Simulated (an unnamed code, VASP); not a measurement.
**Two plane-wave programs on Sc3AlP**

```xyz
5
Lattice="4.8550 0.0000 0.0000 0.0000 4.8550 0.0000 0.0000 0.0000 4.8550" Properties=species:S:1:pos:R:3 pbc="T T T"
Sc    0.0000    2.4275    2.4275
Sc    2.4275    0.0000    2.4275
Sc    2.4275    2.4275    0.0000
Al    0.0000    0.0000    0.0000
P     2.4275    2.4275    2.4275
```

Alike in both runs: task single point; functional PBE; k mesh 4 × 4 × 4; occupations gaussian, width 0.1 eV; collinear spin.

|  | VASP | unnamed code |
| --- | --- | --- |
| version | VASP 6.6.1 | unnamed code |
| potentials or method | VASP PAW PBE potentials, release 64 (Sc_sv, Al, P) | scalar-relativistic, plane waves, PAW |
| plane-wave cutoff (eV) | 520 | 420 |
| valence electrons in the cell | 41 | 41 |

VASP gave:

```
gap on the k mesh at the Fermi level (eV) : none
pressure (GPa)                            : 0.3
net moment per atom (μB)                  : 0.00
```

Which values does the unnamed code return?

gap on the k mesh at the Fermi level (eV): none; pressure (GPa): 0.2; net moment per atom (μB): 0.00.

A gap of «none» marks a metal or a gap that the smearing closes. The unnamed code's warnings: seeded moment not kept.

Run times:

|  | VASP | unnamed code |
| --- | --- | --- |
| wall time | not given | 8.7 s |
| run on | 1 core | 1 thread |
| processor | Intel Xeon 6975P-C (Granite Rapids) | Intel Xeon Platinum 8259CL (Skylake/Cascade Lake) |
| launch command | `mpirun -np 1 vasp_std > vasp.out` | `dft run input.yaml --threads 1 --pin off --max-ram 2560MiB --backend cpu --events-out ev --progress --plain --runs-dir out` |

Each run was timed once on a host shared with other jobs, which can slow it. A time includes anything else that the run computed. The unnamed code was a development build.
